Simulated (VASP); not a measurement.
# NbAs (I4_1md) in VASP: further runs, part 2 of 2

VASP 6.6.1. The steps go on from the part before.

### Step 4. Electric field gradients, LDA (16.70 Å³/atom)

This run uses another cell than the first one, of 16.70 Å³/atom.

INCAR

```
  PREC = Accurate
  ENCUT = 520
  EDIFF = 1E-8
  ISMEAR = -1
  SIGMA = 0.08
  LREAL = F
  LASPH = T
  NELM = 80
  ALGO = Normal
  ISIF = 2
  LWAVE = F
  LCHARG = F
  GGA = CA
  LEFG = T
  NBANDS = 26
```

KPOINTS

```
Automatic mesh
0
Gamma
  15 15 15
```

POSCAR

```
NbAs
1.0
   -1.7025248434      1.7025248434      5.7610714056
    1.7025248434     -1.7025248434      5.7610714056
    1.7025248434      1.7025248434     -5.7610714056
Nb As
2 2
Direct
    0.7500000000      0.7500000000      0.0000000000
    0.5000000000      0.0000000000      0.5000000000
    0.1660000000      0.1660000000      0.0000000000
    0.9160000000      0.4160000000      0.5000000000
```

Potentials or basis: VASP PAW LDA potentials, release 64 (Nb_sv, As).

Launch:

```console
$ cat potpaw_LDA.64/Nb_sv/POTCAR potpaw_LDA.64/As/POTCAR > POTCAR
$ mpirun -np 1 vasp_std > vasp.out
```

OUTCAR:

```text
PREC = Accurate
   ENCUT = 520
   EDIFF = 1E-8
   ISMEAR = -1
   LREAL = F
   LASPH = T
   NELM = 80
   ISIF = 2
   GGA = CA

 ion  position               nearest neighbor table
   1  0.750  0.750  0.000-   4 2.56   4 2.56   3 2.59   3 2.59   3 2.59   3 2.59
   2  0.500  0.000  0.500-   3 2.56   3 2.56   4 2.59   4 2.59   4 2.59   4 2.59
   3  0.166  0.166  0.000-   2 2.56   2 2.56   1 2.59   1 2.59   1 2.59   1 2.59
   4  0.916  0.416  0.500-   1 2.56   1 2.56   2 2.59   2 2.59   2 2.59   2 2.59

  LATTYP: Found a body centered tetragonal cell.
 ALAT       =     3.4050496868
 C/A-ratio  =     3.3838398470

  Lattice vectors:

 A1 = (  -1.7025248434,   1.7025248434,   5.7610714056)
 A2 = (   1.7025248434,  -1.7025248434,   5.7610714056)
 A3 = (   1.7025248434,   1.7025248434,  -5.7610714056)

Analysis of symmetry for initial positions (statically):
=====================================================================
 Subroutine PRICEL returns:
 Original cell was already a primitive cell.

[... 900 lines left out ...]
      0.00000      0.00000      8.64161         0.000000      0.000000     -0.329541
      0.00000      1.70252      0.00000        -0.000000     -0.000000     -0.329541
      0.00000      0.00000      1.91268         0.000000     -0.000000      0.329541
      0.00000      1.70252      4.79321        -0.000000      0.000000      0.329541
 -----------------------------------------------------------------------------------
    total drift:                               -0.000000     -0.000000     -0.000003

  FREE ENERGIE OF THE ION-ELECTRON SYSTEM (eV)
  ---------------------------------------------------
  free  energy   TOTEN  =       -36.3720522930 eV

  energy  without entropy=      -36.3579557911  energy(sigma->0) =      -36.36500404

 Electric field gradients (V/A^2)
---------------------------------------------------------------------
 ion       V_xx      V_yy      V_zz      V_xy      V_xz      V_yz
---------------------------------------------------------------------
   1      15.960   -15.399    -0.561    -0.001    -0.000    -0.000
   2     -15.399    15.960    -0.561    -0.001    -0.000    -0.000
   3      -0.473   -26.577    27.050     0.000     0.000     0.000
   4     -26.577    -0.473    27.050     0.000     0.000     0.000
---------------------------------------------------------------------

 Electric field gradients after diagonalization (V/A^2)
 (convention: |V_zz| > |V_xx| > |V_yy|)
----------------------------------------------------------------------
 ion       V_xx      V_yy      V_zz     asymmetry (V_yy - V_xx)/ V_zz
----------------------------------------------------------------------
   1     -15.399    -0.561    15.960       0.930
   2     -15.399    -0.561    15.960       0.930
   3     -26.577    -0.473    27.050       0.965
   4     -26.577    -0.473    27.050       0.965
----------------------------------------------------------------------

           NMR quadrupolar parameters

 Cq : quadrupolar parameter    Cq=e*Q*V_zz/h
 eta: asymmetry parameters     (V_yy - V_xx)/ V_zz
 Q  : nuclear electric quadrupole moment in mb (millibarn)
----------------------------------------------------------------------
 ion       Cq(MHz)       eta       Q (mb)
----------------------------------------------------------------------
   1       0.039       0.930       1.000
   2       0.039       0.930       1.000
   3       0.065       0.965       1.000
   4       0.065       0.965       1.000
----------------------------------------------------------------------
```

OSZICAR:

```text
N       E                     dE             d eps       ncg     rms          rms(c)
DAV:   1     0.376881508447E+03    0.37688E+03   -0.18712E+04 14984   0.138E+03
DAV:   2    -0.610972461349E+01   -0.38299E+03   -0.37177E+03 18984   0.548E+02
DAV:   3    -0.364528378973E+02   -0.30343E+02   -0.29878E+02 27928   0.118E+02
DAV:   4    -0.381654936935E+02   -0.17127E+01   -0.17019E+01 23568   0.216E+01
DAV:   5    -0.382539714013E+02   -0.88478E-01   -0.88399E-01 26472   0.531E+00    0.117E+01
DAV:   6    -0.364145368320E+02    0.18394E+01   -0.60376E+00 24272   0.185E+01    0.352E+00
DAV:   7    -0.363888813600E+02    0.25655E-01   -0.39503E-01 23992   0.381E+00    0.206E+00
DAV:   8    -0.363720891353E+02    0.16792E-01   -0.60379E-02 23088   0.138E+00    0.367E-01
DAV:   9    -0.363720509882E+02    0.38147E-04   -0.47079E-03 25566   0.479E-01    0.208E-01
DAV:  10    -0.363720622385E+02   -0.11250E-04   -0.10905E-03 21728   0.296E-01    0.316E-02
DAV:  11    -0.363720530490E+02    0.91895E-05   -0.65019E-05 23096   0.737E-02    0.129E-02
DAV:  12    -0.363720523214E+02    0.72763E-06   -0.46036E-06 23848   0.202E-02    0.351E-03
DAV:  13    -0.363720523033E+02    0.18074E-07   -0.11270E-07 23518   0.314E-03    0.117E-03
DAV:  14    -0.363720522932E+02    0.10135E-07   -0.62863E-08 21176   0.258E-03    0.240E-04
DAV:  15    -0.363720522930E+02    0.17280E-09   -0.36840E-09 11444   0.570E-04
   1 F= -.36372052E+02 E0= -.36365004E+02  d E =-.140965E-01
```

stdout:

```text
POSCAR found type information on POSCAR NbAs
 POSCAR found :  2 types and       4 ions
 scaLAPACK will be used
 LDA part: xc-table for (Slater(with rela. corr.)+CA(PZ))
 , standard interpolation
 POSCAR, INCAR and KPOINTS ok, starting setup
 FFT: planning ... GRIDC
 FFT: planning ... GRID_SOFT
 FFT: planning ... GRID
 WAVECAR not read
 entering main loop
ion   1

ion   2

ion   3

ion   4
```

Run time: 34 min. Hardware: 1 thread of Intel Xeon 8481C, shared host; peak memory 0.58 GiB.

What came out:

* Free energy: -36.3721 eV
* Pressure: 2.1 GPa
* Largest force: 0.330 eV/Å
* Band gap on the k mesh: zero (bands 18 and 19 overlap by 0.06 eV)
* Largest electric field gradient by atom: Nb +16.0; As +27.1 V/Å²

Forces in eV/Å, atoms in the order of the input:
```
Nb   0.000  0.000 -0.330
Nb   0.000  0.000 -0.330
As   0.000  0.000  0.330
As   0.000  0.000  0.330
```

Stress tensor (GPa, compression positive):
```
1.92 0.00 0.00
0.00 1.92 0.00
0.00 0.00 2.53
```

Electric field gradients, principal values (V/Å²):
| atom | least | middle | greatest (by size) |
| --- | --- | --- | --- |
| 1 Nb | -0.561 | -15.399 | 15.960 |
| 2 Nb | -0.561 | -15.399 | 15.960 |
| 3 As | -0.473 | -26.577 | 27.050 |
| 4 As | -0.473 | -26.577 | 27.050 |

Caveat: without QUAD_EFG the Cq values of the log hold for a quadrupole moment of 1 mb, not for the nuclei.

### Step 5. Summary

```tsv
potentials or basis	cell	cutoff (eV)	gap on the mesh (eV)	pressure (GPa)	largest force (eV/Å)
VASP PAW LDA potentials, release 64 (Nb_sv, As_d)	a = 6.383 Å, angles 148.6, 148.6, 45.0°, 4 atoms	400	none	-7.1	0.21
VASP PAW LDA potentials, release 64 (Nb_sv, As)	a = 6.413 Å, angles 148.4, 148.4, 45.4°, 4 atoms	520	none	-11.1	0.23
VASP PAW LDA potentials, release 64 (Nb_sv, As)	a = 6.244 Å, angles 148.4, 148.4, 45.4°, 4 atoms	520	none	2.1	0.33
```

Alike in all rows: task electric field gradients; level LDA; no spin polarisation; k mesh 15 × 15 × 15; smearing fermi-dirac 0.08 eV.

Caveats: the cell stands under tension (at least some runs).

Absolute energies hang on the potentials; compare differences alone.
